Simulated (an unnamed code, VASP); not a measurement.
# One calculation of MnSi, two programs

```
Mn Si
1.0
     3.07218    0.00000    0.00000
     0.00000    3.07218    0.00000
     0.00000    0.00000    3.07218
Mn Si
1 1
Direct
  0.00000 0.00000 0.00000
  0.50000 0.50000 0.50000
```

Alike in both runs: task single point; functional r2SCANh; k mesh 5 × 5 × 5; occupations fermi-dirac, width 0.05 eV; collinear spin.

|  | VASP | unnamed code |
| --- | --- | --- |
| version | VASP 6.6.1 | unnamed code |
| potentials or method | VASP PAW PBE potentials, release 64 (Mn_pv, Si) | unnamed-code PAW |
| plane-wave cutoff (eV) | 520 | 500 |
| valence electrons in the cell | 17 | 19 |

|  | VASP | unnamed code | unnamed code less VASP |
| --- | --- | --- | --- |
| gap on the k mesh at the Fermi level (eV) | none | none | - |
| pressure (GPa) | -4.8 | -4.9 | -0.12 |
| net moment per atom (μB) | 1.72 | 1.72 | 0.000 |
| size of the moment on the site where the two differ most (μB) | 0.08 | 0.13 | +0.046 |

VASP's potentials were made for PBE, not for r2SCANh. Site moments also hang on the region over which each program counts them. A gap of «none» marks a metal or a gap that the smearing closes. VASP's potentials hold 17 valence electrons a cell and the unnamed code's 19, so a difference there can come from the potentials and not from the codes.

The k mesh is coarse, so the values compare programs but aren't converged. Noted on the unnamed code's run: the magnetic or orbital state may not be the lowest.

How long it took:

- unnamed code: 23 s of wall time on 1 NVIDIA H100 GPU, with 2 threads of an AMD EPYC 7R13 (Zen 3).

Each time is that of a single run on a shared host, so it is rough. A time includes anything else that the run computed. The unnamed code was a development build.
